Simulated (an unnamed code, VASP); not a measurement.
# One calculation of Cs, two programs

INCAR

```
SYSTEM = Cs
PREC     = Accurate       ! precision mode
ENCUT    = 520            ! plane-wave cutoff, eV
EDIFF    = 1E-7           ! SCF threshold, eV
ISMEAR   = -1             ! smearing method
SIGMA    = 0.03           ! smearing width, eV
LREAL    = .False.        ! projectors in reciprocal space
LASPH    = .True.         ! aspherical terms in the spheres
NELM     = 60             ! most SCF steps
ALGO     = Normal         ! electronic algorithm
ISIF     = 2              ! what is computed and relaxed
LWAVE    = .False.        ! write WAVECAR
LCHARG   = .False.        ! write CHGCAR
GGA      = PE             ! functional
NBANDS   = 10             ! bands
```

The input KPOINTS:

```
Automatic mesh
0
Gamma
  9 9 9
  0 0 0
```

POSCAR

```
Cs
1.0
   -3.1284650614      3.1284650614      3.1284650614
    3.1284650614     -3.1284650614      3.1284650614
    3.1284650614      3.1284650614     -3.1284650614
Cs
1
Direct
    0.0000000000      0.0000000000      0.0000000000
```

Input for the unnamed code:

```yaml
crystal:
  lattice:
    - [-3.1284650614, 3.1284650614, 3.1284650614]
    - [3.1284650614, -3.1284650614, 3.1284650614]
    - [3.1284650614, 3.1284650614, -3.1284650614]
  atoms:
    - { symbol: Cs, position: [0.0, 0.0, 0.0] }
kpoints:
  mp_grid: { grid: [9, 9, 9] }
  band_path:
    path:
      - [0.0, 0.0, 0.0]
      - [0.5, -0.5, 0.5]
      - [0.0, 0.0, 0.5]
      - [0.0, 0.0, 0.0]
      - [0.25, 0.25, 0.25]
      - [0.5, -0.5, 0.5]
      - [0.25, 0.25, 0.25]
      - [0.0, 0.0, 0.5]
    npoints: 5
scf:
  occupations: { method: fermi_dirac, width: 0.03 }
hamiltonian:
  xc: pbe
  pseudopotentials: { kind: all_electron, lapw: { basis_error: 0.001 } }
output:
  forces: true
  stress: true
  eigenvalues: true
```

Alike in both runs: task single point; functional PBE; k mesh 9 × 9 × 9; occupations fermi-dirac, width 0.03 eV; no spin polarisation.

```csv
,VASP,unnamed code
version,VASP 6.6.1,unnamed code
potentials or method,"VASP PAW PBE potentials, release 64 (Cs_sv), cutoff 520 eV","all-electron LAPW, scalar-relativistic"
```

```csv
,VASP,unnamed code,unnamed code less VASP
pressure (GPa),-0.1,-0.1,+0.01
```

The unnamed code ran all-electron here, and VASP with PAW potentials.

Spin-orbit coupling is off throughout.

Time and hardware:

|  | unnamed code | VASP |
| --- | --- | --- |
| wall time | 2 s | not given |
| run on | 1 thread | 1 core |
| processor | Arm Neoverse V2 | Intel Xeon Platinum 8375C (Ice Lake) |
| launch command | `dft run input.yaml --threads 1 --pin off --max-ram 2048MiB --backend cpu --events-out ev --progress --plain --runs-dir out` | `mpirun -np 1 vasp_std > vasp.out` |

Each run was timed once on a shared host, so it is rough. A run may also have computed things that aren't shown. The unnamed code was a development build. These times show the scale of the cost.
